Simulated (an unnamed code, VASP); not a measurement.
## Al2Cu in VASP and in the unnamed code

```
Al Cu
1.0
     4.40960    0.00000    0.00000
     0.00000    4.40960    0.00000
     0.00000    0.00000    2.88473
Al Cu
2 1
Direct
  0.50000 0.00000 0.50000
  0.00000 0.50000 0.50000
  0.00000 0.00000 0.00000
```

Alike in both runs: task single point; functional PBE; k mesh 10 × 10 × 14; occupations gaussian, width 0.15 eV; no spin polarisation.

```csv
,VASP,unnamed code
version,VASP 6.6.1,unnamed code
potentials or method,"VASP PAW PBE potentials, release 64 (Al, Cu)","scalar-relativistic, plane waves, PAW"
plane-wave cutoff (eV),520,520
valence electrons in the cell,17,25
```

```tsv
	VASP	unnamed code	unnamed code less VASP
gap on the k mesh at the Fermi level (eV)	none	none	-
pressure (GPa)	-8.5	-8.3	+0.21
traceless stress, the component that is largest in VASP (GPa)	0.88	0.94	+0.056
```

A gap of «none» marks a metal or a gap that the smearing closes. VASP's potentials hold 17 valence electrons a cell and the unnamed code's 25, so a difference there can come from the potentials and not from the codes.

Run times:

|  | VASP | unnamed code |
| --- | --- | --- |
| wall time | not given | 13 s |
| run on | 1 core | 2 threads |
| processor | Intel Xeon Platinum 8559C (Emerald Rapids) | Arm Neoverse N1 |
| launch command | `mpirun -np 1 vasp_std > vasp.out` | `dft run input.yaml --threads 2 --pin off --max-ram 4096MiB --backend cpu --events-out ev --progress --plain --runs-dir out` |

Each run was timed once on a host shared with other jobs, which can slow it. A time includes anything else that the run computed. The unnamed code was a development build. These times show the scale of the cost.
